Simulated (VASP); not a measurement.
Runs of VASP 6.6.1 on BaTe. The structure is that of space group Fm-3m (No. 225), or close to it. The cells are those of the table. 

```tsv
task	level	potentials or basis	cell	k mesh	cutoff (eV)	smearing	gap on the mesh (eV)	pressure (GPa)	relaxed volume (Å³/atom)
single point	PBEsol	VASP PAW PBE potentials, release 64 (Ba_sv, Te)	a = 4.908 Å, angles 60.0°, 2 atoms	6 × 6 × 6	520	fermi-dirac 0.02 eV	1.37	0.4	-
single point	LDA	VASP PAW LDA potentials, release 64 (Ba_sv, Te)	a = 4.997 Å, angles 60.0°, 2 atoms	6 × 6 × 6	520	gaussian 0.01 eV	(a)	-2.2	-
single point	LDA	VASP PAW LDA potentials, release 64 (Ba_sv, Te)	a = 4.855 Å, angles 60.0°, 2 atoms	6 × 6 × 6	520	fermi-dirac 0.02 eV	1.26	(c)	-
single point	r2SCAN	VASP PAW PBE potentials, release 64 (Ba_sv, Te)	a = 4.997 Å, angles 60.0°, 2 atoms	6 × 6 × 6	520	fermi-dirac 0.02 eV	1.93	0.3	-
relaxation of cell and atoms	r2SCAN	VASP PAW PBE potentials, release 64 (Ba_sv, Te)	relaxed from a = 4.997 Å, angles 60.0°, 2 atoms	6 × 6 × 6	600	fermi-dirac 0.02 eV	1.95	0.0	44.49
single point	r2SCAN	VASP PAW PBE potentials, release 64 (Ba_sv, Te)	a = 4.997 Å, angles 60.0°, 2 atoms	6 × 6 × 6	520	gaussian 0.01 eV	1.93	0.3	-
relaxation of cell and atoms	LDA	VASP PAW LDA potentials, release 64 (Ba_sv, Te)	relaxed from a = 4.997 Å, angles 60.0°, 2 atoms	6 × 6 × 6	600	fermi-dirac 0.02 eV	1.29	0.0	40.98
single point	PBE	VASP PAW PBE potentials, release 64 (Ba_sv, Te)	a = 4.997 Å, angles 60.0°, 2 atoms	6 × 6 × 6	520	fermi-dirac 0.02 eV	1.58	0.3	-
single point	PBE	VASP PAW PBE potentials, release 64 (Ba_sv, Te)	a = 4.997 Å, angles 60.0°, 2 atoms	4 × 4 × 4	520	gaussian 0.01 eV	1.57	0.3	-
relaxation of cell and atoms	PBEsol	VASP PAW PBE potentials, release 64 (Ba_sv, Te)	relaxed from a = 4.997 Å, angles 60.0°, 2 atoms	6 × 6 × 6	600	fermi-dirac 0.02 eV	1.40	0.0	42.31
relaxation of cell and atoms	PBE	VASP PAW PBE potentials, release 64 (Ba_sv, Te)	relaxed from a = 5.013 Å, angles 60.0°, 2 atoms	6 × 6 × 6	600	fermi-dirac 0.02 eV	(b)	0.0	-
```

Alike in all rows: no spin polarisation.

Question: Fill in the values left out.

Answer: (a) 1.45; (b) 1.60; (c) 0.5.

Caveats: spin-orbit coupling is left out, which moves the levels of the heavy elements; the PAW data sets were made with another functional, which shifts forces and pressure a little (at least some runs); the relaxation stopped at its first step, so nothing moved (at least some runs).

A k mesh can miss the band edges, and the runs leave out spin-orbit coupling on Ba, Te.

Cost: 11 timed runs behind this (inputs of 2 atoms) took 20 s to 3.8 min of wall time each (median 34 s), on one MPI rank of AMD EPYC 7R13 (Zen 3). Of these: PBE cell relaxation, 21 s; LDA single point (2 runs), 20 to 31 s each; PBEsol single point, 32 s; LDA cell relaxation, 49 s; r2SCAN single point (2 runs), 1.8 min each; r2SCAN cell relaxation, 3.8 min. Launch command: `mpirun -np 1 vasp_std > vasp.out`. Each time covers all that its run computed. The hosts were shared with other jobs, which can slow a run.
